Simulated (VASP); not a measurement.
Write the native input for VASP 6.6.1 that does the following.

```yaml
Task: single point
Functional: PBEsol
Potentials_or_basis: VASP PAW PBE potentials, release 64 (Fe)
Cutoff: 520 eV
k_mesh: 13 × 13 × 4
Occupations: fermi-dirac, width 0.1 eV
Spin: no spin polarisation
Dipole_correction: no
Further_INCAR_settings: ALGO = Normal; EDIFF = 1e-06; NBANDS = 24
```

The structure of Fe lies in POSCAR:

```
Fe
1.0
    2.3470000000      0.0000000000      0.0000000000
    1.1735000000      2.0325616227      0.0000000000
    0.0000000000      0.0000000000      7.5940000000
Fe
4
Direct
    0.6666666666      0.6666666667      0.1250000000
    0.6666666666      0.6666666667      0.6250000000
    0.3333333334      0.3333333333      0.3750000000
    0.3333333334      0.3333333333      0.8750000000
```

One way to write it, as run:

INCAR

```
SYSTEM = Fe
  ALGO = Normal
  EDIFF = 1E-6
  ENCUT = 520
  GGA = PS
  ISIF = 2
  ISMEAR = -1
  LASPH = .True.
  LCHARG = .True.
  LELF = .True.
  LREAL = .False.
  LVHAR = .True.
  LWAVE = .False.
  NBANDS = 24
  NELM = 80
  PREC = Accurate
  SIGMA = 0.1
```

KPOINTS

```
k-points
0
Gamma
  13 13 4
  0 0 0
```

Potentials or basis: VASP PAW PBE potentials, release 64 (Fe).

Command:

```console
$ cat potpaw_PBE.64/Fe/POTCAR > POTCAR
$ mpirun -np 1 vasp_std > vasp.out
```

It gave:

```json
{
  "Pressure": "31.0 GPa",
  "Band gap on the k mesh": "zero (band 16 reaches 9.25 eV, above the bottom of band 17 at 7.14 eV)"
}
```

Caveat: the PAW data sets were made with another functional, which shifts forces and pressure a little; the run has no spin polarisation.

It took 39 s on 1 thread of Intel Xeon 6975P-C, on a shared host, peak memory 0.17 GiB.
